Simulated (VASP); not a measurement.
# MoH6 (P-3m1) in VASP: notebook

MoH6 is run at these levels: PBE; tasks: single point, relaxation of cell and atoms.

All numbers are computed with VASP 6.6.1; they aren't measurements. Logs are shortened: lines on timing, memory, paths and dates and some standing lists are left out, and cuts for length are marked.

**1. The cell of the first run**

The structure is trigonal, space group P-3m1 (No. 164). Conventional cell: a = 2.818 Å, b = 2.818 Å, c = 20.539 Å, α = 90.00°, β = 90.00°, γ = 120.00°. Within 2.6 Å of H (site symmetry 3m) lie 3 Mo at 1.93 Å. Within 1.0 Å of H (site symmetry 3m) lie 1 H at 0.75 Å. Within 1.0 Å of H (site symmetry 3m) lie 1 H at 0.75 Å. Within 1.0 Å of H (site symmetry 3m) lie 1 H at 0.75 Å. Within 1.0 Å of H (site symmetry 3m) lie 1 H at 0.75 Å. H (site symmetry 3m) has 1 H at 0.75 Å within 1.0 Å. Mo (site symmetry 3m) has 3 H at 1.93 Å within 2.6 Å.

**2. Single point, PBE**

INCAR

```
SYSTEM = MoH6
PREC = Accurate ; ENCUT = 500
EDIFF = 1E-6 ; ISMEAR = 0
SIGMA = 0.1 ; LREAL = .FALSE.
LASPH = .TRUE. ; NELM = 120
ALGO = Normal ; ISIF = 2
LWAVE = .FALSE. ; LCHARG = .FALSE.
GGA = PE ; NBANDS = 33
GGA_COMPAT = .FALSE.
```

KPOINTS

```
regular mesh
0
G
  6 6 1
  0 0 0
```

POSCAR

```
MoH6
1.0
    2.8183897679      0.0000000000      0.0000000000
   -1.4091948840      2.4407971368      0.0000000000
    0.0000000000      0.0000000000     20.5385429660
H Mo
12 2
Direct
    0.0000000000      0.0000000000      0.8922211017
    0.0000000000      0.0000000000      0.1077788983
    0.6666666667      0.3333333333      0.6466536399
    0.6666666667      0.3333333333      0.6102738461
    0.3333333333      0.6666666667      0.7765384464
    0.3333333333      0.6666666667      0.7401268549
    0.0000000000      0.0000000000      0.4818110355
    0.0000000000      0.0000000000      0.5181889645
    0.6666666667      0.3333333333      0.2234615536
    0.6666666667      0.3333333333      0.2598731451
    0.3333333333      0.6666666667      0.3533463601
    0.3333333333      0.6666666667      0.3897261539
    0.6666666667      0.3333333333      0.9431885775
    0.3333333333      0.6666666667      0.0568114225
```

Potentials or basis: VASP PAW PBE potentials, release 64 (H, Mo_sv).

Run with:

```
$ cat potpaw_PBE.64/H/POTCAR potpaw_PBE.64/Mo_sv/POTCAR > POTCAR
$ mpirun -np 1 vasp_std > vasp.out
```

OUTCAR:

```text
SYSTEM = MoH6
   PREC = Accurate
   ENCUT = 500
   EDIFF = 1E-6
   ISMEAR = 0
   LREAL = .FALSE.
   LASPH = .TRUE.
   NELM = 120
   ISIF = 2
   GGA = PE

 ion  position               nearest neighbor table
   1  0.000  0.000  0.892-  13 1.93  13 1.93  13 1.93
   2  0.000  0.000  0.108-  14 1.93  14 1.93  14 1.93
   3  0.667  0.333  0.647-   4 0.75
   4  0.667  0.333  0.610-   3 0.75
   5  0.333  0.667  0.777-   6 0.75
   6  0.333  0.667  0.740-   5 0.75
   7  0.000  0.000  0.482-   8 0.75
   8  0.000  0.000  0.518-   7 0.75
   9  0.667  0.333  0.223-  10 0.75
  10  0.667  0.333  0.260-   9 0.75
  11  0.333  0.667  0.353-  12 0.75
  12  0.333  0.667  0.390-  11 0.75
  13  0.667  0.333  0.943-   1 1.93   1 1.93   1 1.93  14 2.84  14 2.84  14 2.84
  14  0.333  0.667  0.057-   2 1.93   2 1.93   2 1.93  13 2.84  13 2.84  13 2.84

  LATTYP: Found a hexagonal cell.
 ALAT       =     2.8183897679
 C/A-ratio  =     7.2873323626

  Lattice vectors:

 A1 = (   2.8183897679,   0.0000000000,   0.0000000000)
 A2 = (  -1.4091948840,   2.4407971368,   0.0000000000)
 A3 = (   0.0000000000,   0.0000000000,  20.5385429660)

Analysis of symmetry for initial positions (statically):
=====================================================================
 Subroutine PRICEL returns:
 Original cell was already a primitive cell.

 Routine SETGRP: Setting up the symmetry group for a
 hexagonal supercell.

 Subroutine GETGRP returns: Found 12 space group operations
 (whereof 12 operations were pure point group operations)
 out of a pool of 24 trial point group operations.

The static configuration has the point symmetry D_3d.

Analysis of symmetry for dynamics (positions and initial velocities):
=====================================================================
 Subroutine PRICEL returns:
 Original cell was already a primitive cell.

 Routine SETGRP: Setting up the symmetry group for a
 hexagonal supercell.

 Subroutine GETGRP returns: Found 12 space group operations
 (whereof 12 operations were pure point group operations)
 out of a pool of 24 trial point group operations.

The dynamic configuration has the point symmetry D_3d.

 Subroutine INISYM returns: Found 12 space group operations
 (whereof 12 operations are pure point group operations),
 and found     1 'primitive' translations

----------------------------------------------------------------------------------------

                                     Primitive cell

  volume of cell :     141.2871

  direct lattice vectors                    reciprocal lattice vectors
     2.818389768  0.000000000  0.000000000     0.354812529  0.204851109  0.000000000
    -1.409194884  2.440797137  0.000000000     0.000000000  0.409702218  0.000000000
     0.000000000  0.000000000 20.538542966     0.000000000  0.000000000  0.048688946

  length of vectors
     2.818389768  2.818389768 20.538542966     0.409702218  0.409702218  0.048688946

  position of ions in fractional coordinates (direct lattice)
     0.000000000  0.000000000  0.892221102
     0.000000000  0.000000000  0.107778898
     0.666666667  0.333333333  0.646653640
     0.666666667  0.333333333  0.610273846
     0.333333333  0.666666667  0.776538446
     0.333333333  0.666666667  0.740126855
     0.000000000  0.000000000  0.481811036
     0.000000000  0.000000000  0.518188964
     0.666666667  0.333333333  0.223461554
     0.666666667  0.333333333  0.259873145
     0.333333333  0.666666667  0.353346360
     0.333333333  0.666666667  0.389726154
     0.666666667  0.333333333  0.943188578
     0.333333333  0.666666667  0.056811422

  ion indices of the primitive-cell ions
   primitive index   ion index
                 1           1
                 2           2
                 3           3
                 4           4
                 5           5
                 6           6
                 7           7
                 8           8
                 9           9
                10          10
                11          11
                12          12
                13          13
                14          14

----------------------------------------------------------------------------------------

 KPOINTS: regular mesh

Automatic generation of k-mesh.
 Grid dimensions read from file:
 generate k-points for:    6    6    1

 Generating k-lattice:

  Cartesian coordinates                     Fractional coordinates (reciprocal lattice)
     0.059135421  0.034141851  0.000000000     0.166666667 -0.000000000  0.000000000
     0.000000000  0.068283703  0.000000000     0.000000000  0.166666667  0.000000000
     0.000000000  0.000000000  0.048688946     0.000000000  0.000000000  1.000000000

  Length of vectors
     0.068283703  0.068283703  0.048688946

  Shift w.r.t. Gamma in fractional coordinates (k-lattice)
     0.000000000  0.000000000  0.000000000

 Subroutine IBZKPT returns following result:
 ===========================================

 Found      7 irreducible k-points:

 Following reciprocal coordinates:
            Coordinates               Weight
  0.000000  0.000000  0.000000      1.000000
  0.166667 -0.000000  0.000000      6.000000
  0.333333 -0.000000  0.000000      6.000000
  0.500000  0.000000  0.000000      3.000000
  0.166667  0.166667  0.000000      6.000000
  0.333333  0.166667  0.000000     12.000000
  0.333333  0.333333  0.000000      2.000000
   k-points           NKPTS =      7   k-points in BZ     NKDIM =      7   number of bands    NBANDS=     33
   number of dos      NEDOS =    301   number of ions     NIONS =     14
   total plane-waves  NPLWV =  86400
   dimension x,y,z NGX =    24 NGY =   24 NGZ =  150
   dimension x,y,z NGXF=    48 NGYF=   48 NGZF=  300
   ions per type =              12   2
   NGX,Y,Z   is equivalent  to a cutoff of  14.16, 14.16, 12.14 a.u.
   NGXF,Y,Z  is equivalent  to a cutoff of  28.31, 28.31, 24.28 a.u.
 SYSTEM =  MoH6
   PREC   = accura    normal or accurate (medium, high low for compatibility)
   ISTART =      0    job   : 0-new  1-cont  2-samecut
   ICHARG =      2    charge: 1-file 2-atom 10-const
   ISPIN  =      1    spin polarized calculation?
   LNONCOLLINEAR =      F non collinear calculations
   LSORBIT =      F    spin-orbit coupling
   LASPH  =      T    aspherical Exc in radial PAW
   ENCUT  =  500.0 eV  36.75 Ry    6.06 a.u.   5.14  5.14 37.45*2*pi/ulx,y,z
   NELM   =    120;   NELMIN=  2; NELMDL= -5     # of ELM steps
   EDIFF  = 0.1E-05   stopping-criterion for ELM
   LREAL  =      F    real-space projection
   EDIFFG = 0.1E-04   stopping-criterion for IOM
   NSW    =      0    number of steps for IOM
   IBRION =     -1    ionic relax: 0-MD 1-quasi-New 2-CG
   NFREE  =      0    steps in history (QN), initial steepest desc. (CG)
   ISIF   =      2    stress and relaxation
   ISYM   =      2    0-nonsym 1-usesym 2-fastsym
   POTIM  = 0.5000    time-step for ionic-motion
   TEBEG  =    0.0;   TEEND  =   0.0 temperature during run
   PSTRESS=    0.0 pullay stress
   NELECT =      40.0000    total number of electrons
   NUPDOWN=      -1.0000    fix difference up-down
   EMIN   =  10.00;   EMAX   =-10.00  energy-range for DOS
   EFERMI =   0.00;   METHOD = LEGACY
   ISMEAR =     0;   SIGMA  =   0.10  broadening in eV -4-tet -1-fermi 0-gaus
   EFERMI_NEDOS =   21; number of points for ismear=-14 and -15
   IALGO  =     38    algorithm
   IMIX   =      4    mixing-type and parameters
     AMIX     =   0.40;   BMIX     =  1.00
     AMIX_MAG =   1.60;   BMIX_MAG =  1.00
  volume/ion in A,a.u.               =      10.09        68.10
  Fermi-wavevector in a.u.,A,eV,Ry     =   1.074964  2.031388 15.722188  1.155548
  Thomas-Fermi vector in A             =   2.210807
   LORBIT       =      0    0 simple, 1 ext, 2 COOP (PROOUT), +10 PAW based schemes
   GGA     = PE    functional components
   LHFCALC =     F    Hartree Fock is set to
   AEXX    =    0.0000 exact exchange contribution
   IVDW    =     0    specifies the selected vdW correction
   LEPSILON=     F    determine dielectric tensor
   LRPA    =     F    only Hartree local field effects (RPA)
 non-spin polarized calculation
 Gauss-broadening in eV      SIGMA  =   0.10
  energy-cutoff  :      500.00
  volume of cell :      141.29
 maximum number of plane-waves:      3601
 NGX is ok and might be reduce to    24

 number of electron      40.0000001 magnetization

 Free energy of the ion-electron system (eV)
  ---------------------------------------------------
  ext. energy  EPLUGINS =         0.00000000
  ---------------------------------------------------
  free energy    TOTEN  =       -61.38071053 eV

  energy without entropy =      -61.36162196  energy(sigma->0) =      -61.37116624

 E-fermi :   0.2233     XC(G=0):  -7.7427

 val. band max:        0.1322918245   @ k =   0.5000   0.0000   0.0000
 cond. band min:       0.2249826818   @ k =   0.1667  -0.0000   0.0000
 fundamental gap:      0.0926908573
 Fermi energy:         0.2232828981

 k-point     1 :       0.0000    0.0000    0.0000
  band No.  band energies     occupation
      1     -60.7586      2.00000
      2     -60.6552      2.00000
      3     -35.1469      2.00000
      4     -34.5351      2.00000
      5     -34.2393      2.00000
      6     -34.2393      2.00000
[... 24 lines left out ...]
     31       8.8324      0.00000
     32      10.6113      0.00000
[... 178 lines left out ...]
      1     -60.5290      2.00000
      2     -60.5290      2.00000
      3     -35.0380      2.00000
      4     -35.0035      2.00000
      5     -35.0035      2.00000
      6     -34.8594      2.00000
[... 24 lines left out ...]
     31       8.0166      0.00000
     32       8.0166      0.00000
 [bands above 32 left out]

------------------------ aborting loop because EDIFF is reached ----------------------------------------

  FORCE on cell =-STRESS in cart. coord.  units (eV):
  Direction    XX          YY          ZZ          XY          YZ          ZX
  --------------------------------------------------------------------------------------
  -------------------------------------------------------------------------------------
  Total       -0.2392167     -0.2392167      0.3000272      0.0000000      0.0000000     -0.0000000
  in kB       -2.7126867     -2.7126867      3.4022707      0.0000000      0.0000000     -0.0000000
  external PRESSURE =      -0.6743676 kB  Pullay stress =       0.0000000 kB

 VOLUME and BASIS-vectors are now :
 -----------------------------------------------------------------------------
  energy-cutoff  :      500.00
  volume of cell :      141.29
      direct lattice vectors                 reciprocal lattice vectors
     2.818389768  0.000000000  0.000000000     0.354812529  0.204851109  0.000000000
    -1.409194884  2.440797137  0.000000000     0.000000000  0.409702218  0.000000000
     0.000000000  0.000000000 20.538542966     0.000000000  0.000000000  0.048688946

 POSITION                                       TOTAL-FORCE (eV/Angst)
 -----------------------------------------------------------------------------------
      0.00000      0.00000     18.32492         0.000000      0.000000     -0.028168
      0.00000      0.00000      2.21362         0.000000      0.000000      0.028168
      1.40919      0.81360     13.28132        -0.000000      0.000000      0.004147
      1.40919      0.81360     12.53414         0.000000     -0.000000     -0.001802
     -0.00000      1.62720     15.94897        -0.000000      0.000000     -0.000387
     -0.00000      1.62720     15.20113         0.000000      0.000000     -0.004731
      0.00000      0.00000      9.89570         0.000000     -0.000000     -0.003691
      0.00000      0.00000     10.64285         0.000000      0.000000      0.003691
      1.40919      0.81360      4.58957         0.000000     -0.000000      0.000387
      1.40919      0.81360      5.33742        -0.000000     -0.000000      0.004731
     -0.00000      1.62720      7.25722         0.000000      0.000000     -0.004147
     -0.00000      1.62720      8.00441         0.000000      0.000000      0.001802
      1.40919      0.81360     19.37172         0.000000      0.000000      0.046399
     -0.00000      1.62720      1.16682        -0.000000     -0.000000     -0.046399
 -----------------------------------------------------------------------------------
    total drift:                                0.000000      0.000000      0.000000

  FREE ENERGIE OF THE ION-ELECTRON SYSTEM (eV)
  ---------------------------------------------------
  free  energy   TOTEN  =       -61.3807105332 eV

  energy  without entropy=      -61.3616219551  energy(sigma->0) =      -61.37116624
```

Run time: 60 s. Hardware: 1 thread of Intel Xeon 8481C, shared host; peak memory 0.27 GiB.

Results:

* Free energy: -61.3807 eV
* Pressure: -0.1 GPa
* Largest force: 0.046 eV/Å
* Band gap on the k mesh: zero (bands 20 and 21 overlap by 0.81 eV)

Forces in eV/Å, atoms in the order of the input:
```
H    0.000  0.000 -0.028
H    0.000  0.000  0.028
H    0.000  0.000  0.004
H    0.000  0.000 -0.002
H    0.000  0.000  0.000
H    0.000  0.000 -0.005
H    0.000  0.000 -0.004
H    0.000  0.000  0.004
H    0.000  0.000  0.000
H    0.000  0.000  0.005
H    0.000  0.000 -0.004
H    0.000  0.000  0.002
Mo   0.000  0.000  0.046
Mo   0.000  0.000 -0.046
```

Levels at points of the mesh, in eV from the Fermi level:
```csv
k point,band 17,band 18,band 19,band 20,band 21,band 22,band 23,band 24
"(0.00, 0.00, 0.00)",-2.01,-1.33,-0.82,-0.82,-0.65,-0.65,1.65,1.65
"(0.50, 0.00, 0.00)",-2.50,-1.37,-0.60,-0.09,2.18,2.28,2.70,3.90
```

Caveat: the k points lie up to 0.43 Å⁻¹ apart, too coarse for converged energies and pressures of a metal.

[end of part 1 of 2]

The gap in the log of VASP goes by the Fermi energy; the results here count the filled bands.